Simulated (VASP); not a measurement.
# K (Fd-3m) in VASP: a series of runs

K is run at these levels: LDA; tasks: single point.

Program: VASP 6.6.1. These are calculated values, not measurements. Logs are shortened: lines on timing, memory, paths and dates and some standing lists are left out, and cuts for length are marked.

### 1 The cell of the first run

It takes space group Fd-3m (No. 227, cubic). The conventional cell has a = 7.344 Å, b = 7.344 Å, c = 7.344 Å, α = 90.00°, β = 90.00°, γ = 90.00°. Within 4.2 Å of K (site symmetry -43m) lie 4 K at 3.18 Å.

This isn't the form of K at room conditions, which is bcc.

### 2 Single point, LDA (49.52 Å³/atom)

File INCAR:

```
  PREC = Accurate
  ENCUT = 500
  EDIFF = 1E-6
  ISMEAR = -1
  SIGMA = 0.08
  LREAL = False
  LASPH = True
  NELM = 120
  ALGO = Normal
  ISIF = 2
  LWAVE = False
  LCHARG = False
  NBANDS = 16
  GGA_COMPAT = False
```

File KPOINTS:

```
Automatic mesh
0
Gamma
  9 9 9
```

File POSCAR:

```
K
1.0
    0.0000000000      3.6721356766      3.6721356766
    3.6721356766      0.0000000000      3.6721356766
    3.6721356766      3.6721356766      0.0000000000
K
2
Direct
   -0.1250000000     -0.1250000000     -0.1250000000
    0.1250000000      0.1250000000      0.1250000000
```

Potentials or basis: VASP PAW LDA potentials, release 64 (K_sv).

Command:

```
$ cat potpaw_LDA.64/K_sv/POTCAR > POTCAR
$ mpirun -np 1 vasp_std > vasp.out
```

OUTCAR:

```text
PREC = Accurate
   ENCUT = 500
   EDIFF = 1E-6
   ISMEAR = -1
   LREAL = False
   LASPH = True
   NELM = 120
   ISIF = 2

 ion  position               nearest neighbor table
   1  0.875  0.875  0.875-   2 3.18   2 3.18   2 3.18   2 3.18
   2  0.125  0.125  0.125-   1 3.18   1 3.18   1 3.18   1 3.18

  LATTYP: Found a face centered cubic cell.
 ALAT       =     7.3442713532

  Lattice vectors:

 A1 = (   0.0000000000,   3.6721356766,   3.6721356766)
 A2 = (   3.6721356766,   0.0000000000,   3.6721356766)
 A3 = (   3.6721356766,   3.6721356766,   0.0000000000)

Analysis of symmetry for initial positions (statically):
=====================================================================
 Subroutine PRICEL returns:
 Original cell was already a primitive cell.

 Routine SETGRP: Setting up the symmetry group for a
 face centered cubic supercell.

 Subroutine GETGRP returns: Found 48 space group operations
 (whereof 12 operations were pure point group operations)
 out of a pool of 48 trial point group operations.

The static configuration has the point symmetry D_3d.
 The point group associated with its full space group is O_h .

Analysis of symmetry for dynamics (positions and initial velocities):
=====================================================================
 Subroutine PRICEL returns:
 Original cell was already a primitive cell.

 Routine SETGRP: Setting up the symmetry group for a
 face centered cubic supercell.

 Subroutine GETGRP returns: Found 48 space group operations
 (whereof 12 operations were pure point group operations)
 out of a pool of 48 trial point group operations.

The dynamic configuration has the point symmetry D_3d.
 The point group associated with its full space group is O_h .

 Subroutine INISYM returns: Found 48 space group operations
 (whereof 12 operations are pure point group operations),
 and found     1 'primitive' translations

----------------------------------------------------------------------------------------

                                     Primitive cell

  volume of cell :      99.0344

  direct lattice vectors                    reciprocal lattice vectors
     0.000000000  3.672135677  3.672135677    -0.136160546  0.136160546  0.136160546
     3.672135677  0.000000000  3.672135677     0.136160546 -0.136160546  0.136160546
     3.672135677  3.672135677  0.000000000     0.136160546  0.136160546 -0.136160546

  length of vectors
     5.193184077  5.193184077  5.193184077     0.235836984  0.235836984  0.235836984

  position of ions in fractional coordinates (direct lattice)
     0.875000000  0.875000000  0.875000000
     0.125000000  0.125000000  0.125000000

  ion indices of the primitive-cell ions
   primitive index   ion index
                 1           1
                 2           2

----------------------------------------------------------------------------------------

 KPOINTS: Automatic mesh

Automatic generation of k-mesh.
 Grid dimensions read from file:
 generate k-points for:    9    9    9

 Generating k-lattice:

  Cartesian coordinates                     Fractional coordinates (reciprocal lattice)
    -0.015128950  0.015128950  0.015128950     0.111111111  0.000000000  0.000000000
     0.015128950 -0.015128950  0.015128950     0.000000000  0.111111111  0.000000000
     0.015128950  0.015128950 -0.015128950     0.000000000  0.000000000  0.111111111

  Length of vectors
     0.026204109  0.026204109  0.026204109

  Shift w.r.t. Gamma in fractional coordinates (k-lattice)
     0.000000000  0.000000000  0.000000000

 Subroutine IBZKPT returns following result:
 ===========================================

 Found     35 irreducible k-points:

 Following reciprocal coordinates:
            Coordinates               Weight
  0.000000  0.000000  0.000000      1.000000
  0.111111  0.000000  0.000000      8.000000
  0.222222  0.000000  0.000000      8.000000
  0.333333  0.000000  0.000000      8.000000
  0.444444  0.000000  0.000000      8.000000
  0.111111  0.111111  0.000000      6.000000
[... 16 lines left out ...]
 -0.333333  0.333333  0.000000     12.000000
  0.444444  0.444444  0.000000      6.000000
 [... further k-points ...]
   k-points           NKPTS =     35   k-points in BZ     NKDIM =     35   number of bands    NBANDS=     16
   number of dos      NEDOS =    301   number of ions     NIONS =      2
   total plane-waves  NPLWV =  64000
   dimension x,y,z NGX =    40 NGY =   40 NGZ =   40
   dimension x,y,z NGXF=    80 NGYF=   80 NGZF=   80
   ions per type =               2
   NGX,Y,Z   is equivalent  to a cutoff of  12.80, 12.80, 12.80 a.u.
   NGXF,Y,Z  is equivalent  to a cutoff of  25.61, 25.61, 25.61 a.u.
 SYSTEM =  unknown system
   PREC   = accura    normal or accurate (medium, high low for compatibility)
   ISTART =      0    job   : 0-new  1-cont  2-samecut
   ICHARG =      2    charge: 1-file 2-atom 10-const
   ISPIN  =      1    spin polarized calculation?
   LNONCOLLINEAR =      F non collinear calculations
   LSORBIT =      F    spin-orbit coupling
   LASPH  =      T    aspherical Exc in radial PAW
   ENCUT  =  500.0 eV  36.75 Ry    6.06 a.u.   9.47  9.47  9.47*2*pi/ulx,y,z
   NELM   =    120;   NELMIN=  2; NELMDL= -5     # of ELM steps
   EDIFF  = 0.1E-05   stopping-criterion for ELM
   LREAL  =      F    real-space projection
   EDIFFG = 0.1E-04   stopping-criterion for IOM
   NSW    =      0    number of steps for IOM
   IBRION =     -1    ionic relax: 0-MD 1-quasi-New 2-CG
   NFREE  =      0    steps in history (QN), initial steepest desc. (CG)
   ISIF   =      2    stress and relaxation
   ISYM   =      2    0-nonsym 1-usesym 2-fastsym
   POTIM  = 0.5000    time-step for ionic-motion
   TEBEG  =    0.0;   TEEND  =   0.0 temperature during run
   PSTRESS=    0.0 pullay stress
   NELECT =      18.0000    total number of electrons
   NUPDOWN=      -1.0000    fix difference up-down
   EMIN   =  10.00;   EMAX   =-10.00  energy-range for DOS
   EFERMI =   0.00;   METHOD = LEGACY
   ISMEAR =    -1;   SIGMA  =   0.08  broadening in eV -4-tet -1-fermi 0-gaus
   EFERMI_NEDOS =   21; number of points for ismear=-14 and -15
   IALGO  =     38    algorithm
   IMIX   =      4    mixing-type and parameters
     AMIX     =   0.40;   BMIX     =  1.00
     AMIX_MAG =   1.60;   BMIX_MAG =  1.00
  volume/ion in A,a.u.               =      49.52       334.16
  Fermi-wavevector in a.u.,A,eV,Ry     =   0.927336  1.752410 11.700349  0.859951
  Thomas-Fermi vector in A             =   2.053394
   LORBIT       =      0    0 simple, 1 ext, 2 COOP (PROOUT), +10 PAW based schemes
   GGA     = CA    functional components
   LHFCALC =     F    Hartree Fock is set to
   AEXX    =    0.0000 exact exchange contribution
   IVDW    =     0    specifies the selected vdW correction
   LEPSILON=     F    determine dielectric tensor
   LRPA    =     F    only Hartree local field effects (RPA)
 non-spin polarized calculation
  energy-cutoff  :      500.00
  volume of cell :       99.03
 maximum number of plane-waves:      2565
 NGX is ok and might be reduce to    40

 number of electron      17.9999998 magnetization

 Free energy of the ion-electron system (eV)
  ---------------------------------------------------
  ext. energy  EPLUGINS =         0.00000000
  ---------------------------------------------------
  free energy    TOTEN  =        -1.21641964 eV

  energy without entropy =       -1.18333164  energy(sigma->0) =       -1.19987564

 E-fermi :   0.8069     XC(G=0):  -6.9653

 val. band max:        0.7930562514   @ k =  -0.3333   0.4444   0.2222
 cond. band min:       0.8338249133   @ k =   0.4444   0.0000   0.0000
 fundamental gap:      0.0407686619
 Fermi energy:         0.8069430082

 k-point     1 :       0.0000    0.0000    0.0000
  band No.  band energies     occupation
      1     -31.8617      2.00000
      2     -31.5852      2.00000
      3     -15.7214      2.00000
      4     -15.7214      2.00000
      5     -15.7214      2.00000
      6     -15.2170      2.00000
[... 8 lines left out ...]
     15       4.3534      0.00000
     16       4.3534      0.00000

 k-point     2 :       0.1111    0.0000    0.0000
  band No.  band energies     occupation
      1     -31.8555      2.00000
      2     -31.5915      2.00000
      3     -15.7305      2.00000
      4     -15.7305      2.00000
      5     -15.7244      2.00000
      6     -15.2172      2.00000
[... 8 lines left out ...]
     15       4.0597      0.00000
     16       4.3532      0.00000

 k-point     3 :       0.2222    0.0000    0.0000
  band No.  band energies     occupation
      1     -31.8385      2.00000
      2     -31.6090      2.00000
      3     -15.7523      2.00000
      4     -15.7523      2.00000
      5     -15.7328      2.00000
      6     -15.2166      2.00000
[... 8 lines left out ...]
     15       4.1269      0.00000
     16       4.4276      0.00000

 k-point     4 :       0.3333    0.0000    0.0000
  band No.  band energies     occupation
      1     -31.8153      2.00000
      2     -31.6326      2.00000
      3     -15.7751      2.00000
      4     -15.7751      2.00000
      5     -15.7438      2.00000
      6     -15.2141      2.00000
[... 8 lines left out ...]
     15       4.1563      0.00000
     16       4.8001      0.00000

 k-point     5 :       0.4444    0.0000    0.0000
  band No.  band energies     occupation
      1     -31.7962      2.00000
      2     -31.6520      2.00000
      3     -15.7890      2.00000
      4     -15.7890      2.00000
      5     -15.7518      2.00000
      6     -15.2115      2.00000
[... 8 lines left out ...]
     15       4.1166      0.00000
     16       5.1674      0.00000

 k-point     6 :       0.1111    0.1111    0.0000
  band No.  band energies     occupation
      1     -31.8534      2.00000
      2     -31.5937      2.00000
      3     -15.7416      2.00000
      4     -15.7416      2.00000
      5     -15.7074      2.00000
      6     -15.2351      2.00000
[... 8 lines left out ...]
     15       3.9666      0.00000
     16       4.3306      0.00000

 k-point     7 :       0.2222    0.1111    0.0000
  band No.  band energies     occupation
      1     -31.8398      2.00000
      2     -31.6077      2.00000
      3     -15.7654      2.00000
      4     -15.7643      2.00000
      5     -15.6985      2.00000
      6     -15.2486      2.00000
[... 8 lines left out ...]
     15       4.0892      0.00000
     16       4.3314      0.00000

 k-point     8 :       0.3333    0.1111    0.0000
  band No.  band energies     occupation
      1     -31.8180      2.00000
      2     -31.6299      2.00000
      3     -15.7952      2.00000
      4     -15.7866      2.00000
      5     -15.6964      2.00000
      6     -15.2553      2.00000
[... 8 lines left out ...]
     15       4.2137      0.00000
     16       4.6154      0.00000

 k-point     9 :       0.4444    0.1111    0.0000
  band No.  band energies     occupation
      1     -31.7958      2.00000
      2     -31.6525      2.00000
      3     -15.8203      2.00000
      4     -15.7991      2.00000
      5     -15.6980      2.00000
      6     -15.2568      2.00000
[... 8 lines left out ...]
     15       4.2062      0.00000
     16       4.9869      0.00000
[... 172 lines left out ...]
 k-point    19 :      -0.2222    0.2222    0.0000
  band No.  band energies     occupation
      1     -31.8051      2.00000
      2     -31.6430      2.00000
      3     -15.8378      2.00000
      4     -15.7789      2.00000
      5     -15.6756      2.00000
      6     -15.2764      2.00000
[... 8 lines left out ...]
     15       4.4918      0.00000
     16       4.4982      0.00000

 k-point    20 :       0.3333    0.3333    0.0000
  band No.  band energies     occupation
      1     -31.7932      2.00000
      2     -31.6551      2.00000
      3     -15.8323      2.00000
      4     -15.8323      2.00000
      5     -15.6052      2.00000
      6     -15.3585      2.00000
[... 8 lines left out ...]
     15       4.1632      0.00000
     16       4.3139      0.00000

 k-point    21 :       0.4444    0.3333    0.0000
  band No.  band energies     occupation
      1     -31.7703      2.00000
      2     -31.6783      2.00000
      3     -15.8540      2.00000
      4     -15.8450      2.00000
      5     -15.5713      2.00000
      6     -15.3938      2.00000
[... 8 lines left out ...]
     15       4.3661      0.00000
     16       4.4239      0.00000

 k-point    22 :      -0.4444    0.3333    0.0000
  band No.  band energies     occupation
      1     -31.7508      2.00000
      2     -31.6979      2.00000
      3     -15.8744      2.00000
      4     -15.8428      2.00000
      5     -15.5549      2.00000
      6     -15.4063      2.00000
[... 8 lines left out ...]
     15       4.4479      0.00000
     16       4.6939      0.00000

 k-point    23 :      -0.3333    0.3333    0.0000
  band No.  band energies     occupation
      1     -31.7588      2.00000
      2     -31.6898      2.00000
      3     -15.8800      2.00000
      4     -15.8266      2.00000
      5     -15.5864      2.00000
      6     -15.3701      2.00000
[... 8 lines left out ...]
     15       4.5373      0.00000
     16       4.7825      0.00000

 k-point    24 :       0.4444    0.4444    0.0000
  band No.  band energies     occupation
      1     -31.7483      2.00000
      2     -31.7004      2.00000
      3     -15.8590      2.00000
      4     -15.8590      2.00000
      5     -15.5279      2.00000
      6     -15.4427      2.00000
[... 8 lines left out ...]
     15       4.4380      0.00000
     16       4.4380      0.00000

 [... further k-points ...]

------------------------ aborting loop because EDIFF is reached ----------------------------------------

  FORCE on cell =-STRESS in cart. coord.  units (eV):
  Direction    XX          YY          ZZ          XY          YZ          ZX
  --------------------------------------------------------------------------------------
  -------------------------------------------------------------------------------------
  Total        1.6158234      1.6158234      1.6158234      0.0000000      0.0000000     -0.0000000
  in kB       26.1407673     26.1407673     26.1407673      0.0000000      0.0000000     -0.0000000
  external PRESSURE =      26.1407673 kB  Pullay stress =       0.0000000 kB

 VOLUME and BASIS-vectors are now :
 -----------------------------------------------------------------------------
  energy-cutoff  :      500.00
  volume of cell :       99.03
      direct lattice vectors                 reciprocal lattice vectors
     0.000000000  3.672135677  3.672135677    -0.136160546  0.136160546  0.136160546
     3.672135677  0.000000000  3.672135677     0.136160546 -0.136160546  0.136160546
     3.672135677  3.672135677  0.000000000     0.136160546  0.136160546 -0.136160546

 POSITION                                       TOTAL-FORCE (eV/Angst)
 -----------------------------------------------------------------------------------
      6.42624      6.42624      6.42624         0.000000      0.000000      0.000000
      0.91803      0.91803      0.91803        -0.000000     -0.000000      0.000000
 -----------------------------------------------------------------------------------
    total drift:                                0.000000      0.000000     -0.000000

  FREE ENERGIE OF THE ION-ELECTRON SYSTEM (eV)
  ---------------------------------------------------
  free  energy   TOTEN  =        -1.2164196423 eV

  energy  without entropy=       -1.1833316424  energy(sigma->0) =       -1.19987564
```

Run time: 24 s. Hardware: 1 thread of Intel Xeon 8481C, shared host; peak memory 0.21 GiB.

Results:

```yaml
Free_energy: -1.2164 eV
Pressure: 2.6 GPa
Band_gap_on_the_k_mesh: zero (bands 9 and 10 overlap by 0.32 eV)
```

Levels at points of the mesh, in eV from the Fermi level:
```csv
k point,band 6,band 7,band 8,band 9,band 10,band 11,band 12,band 13
"(0.00, 0.00, 0.00)",-16.02,-16.02,-16.02,-2.69,2.43,2.43,2.78,2.78
```

(Continued in part 2 of 2.)

The gap in the log of VASP goes by the Fermi energy; the results here count the filled bands.